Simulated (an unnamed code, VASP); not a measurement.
# One calculation of BeS, two programs

```
Be S
1.0
     0.06729    2.42857    2.42857
     2.42857    0.06729    2.42857
     2.42857    2.42857    0.06729
Be S
1 1
Direct
  0.00151 0.00151 0.00151
  0.24849 0.24849 0.24849
```

Change from the starting cell: epitaxial_111 strain -3.0%.

Alike in both runs: task single point; functional PBE; k mesh 10 × 10 × 10; occupations fermi-dirac, width 0.02 eV; no spin polarisation.

```csv
,VASP,unnamed code
version,VASP 6.6.1,unnamed code
potentials or method,"VASP PAW PBE potentials, release 64 (Be, S)","plane waves, PAW"
plane-wave cutoff (eV),520,420
valence electrons in the cell,8,8
```

```tsv
	VASP	unnamed code	unnamed code less VASP
gap on the k mesh at the Fermi level (eV)	2.87	2.87	-0.001
pressure (GPa)	5.6	5.6	-0.01
traceless stress, the component that is largest in VASP (GPa)	-2.58	-2.58	0.000
rms of the force components (eV/Å)	0.009	0.008	-0.0010
```

Atom by atom the forces differ by 0.001 eV/Å (rms over components).

Cost of the runs:

- unnamed code: 1.3 s of wall time on 2 threads of an AMD EPYC 7R13 (Zen 3), started by `dft run input.yaml --threads 2 --pin off --max-ram 29491MiB --backend cpu --events-out ev --progress --plain --runs-dir out`.

Each time is that of a single run on a shared host, so it is rough. A run may also have computed things that aren't shown. The unnamed code was a development build. These times show the scale of the cost.
